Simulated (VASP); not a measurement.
Here is a VASP 6.6.1 calculation.

POSCAR

```
CaB2
1.0
    3.6654712104      0.0000000000      0.0000000000
   -1.8327356052      3.1743911851      0.0000000000
    0.0000000000      0.0000000000      4.0569213284
Ca B
1 2
Direct
    0.0000000000      0.0000000000      0.0000000000
    0.3333333333      0.6666666667      0.5000000000
    0.6666666667      0.3333333333      0.5000000000
```

File INCAR.step1:

```
PREC = Accurate ; ENCUT = 600
ISMEAR = 0 ; SIGMA = 0.1
LREAL = False ; LASPH = True
NELM = 80 ; GGA = PE
ALGO = Normal ; EDIFF = 1E-4
LWAVE = True ; LCHARG = False
```

Contents of INCAR.step2:

```
PREC = Accurate ; ENCUT = 600
EDIFF = 1E-6 ; ISMEAR = 0
SIGMA = 0.1 ; LREAL = False
LASPH = True ; NELM = 80
ALGO = Normal ; ISIF = 3
LWAVE = False ; LCHARG = False
METAGGA = R2SCAN ; LMIXTAU = True
IBRION = 2 ; NSW = 80
EDIFFG = -0.05 ; ISTART = 1
```

The input KPOINTS:

```
Automatic mesh
0
Gamma
  6 6 6
```

Potentials or basis: VASP PAW PBE potentials, release 64 (Ca_sv, B).

The run is started by

```bash
$ cat potpaw_PBE.64/Ca_sv/POTCAR potpaw_PBE.64/B/POTCAR > POTCAR
$ cp INCAR.step1 INCAR
$ mpirun -np 1 vasp_std > vasp.out
$ cp INCAR.step2 INCAR
$ mpirun -np 1 vasp_std > vasp.out
```

**Question.** What does it give for the space group after relaxing (to 0.1 Å)?

**Answer.** P6/mmm (No. 191).

**Question.** Estimate the relaxed cell.

**Answer.** a = 3.223 Å, b = 3.223 Å, c = 4.077 Å, α = 90.00°, β = 90.00°, γ = 120.00°.

Final structure:
```xyz
3
Lattice="3.2234 0.0000 0.0000 -1.6117 2.7916 0.0000 0.0000 0.0000 4.0768" Properties=species:S:1:pos:R:3 pbc="T T T"
Ca   -1.6117    2.7916    4.0768
B     0.0000    1.8610    2.0384
B     1.6117    0.9305    2.0384
```

Cost: the r2SCAN cell relaxation behind this (3 atoms in its input) needed 6.6 min on one MPI rank of Intel Xeon Platinum 8259CL (Skylake/Cascade Lake). The host was shared with other jobs, which can slow a run.
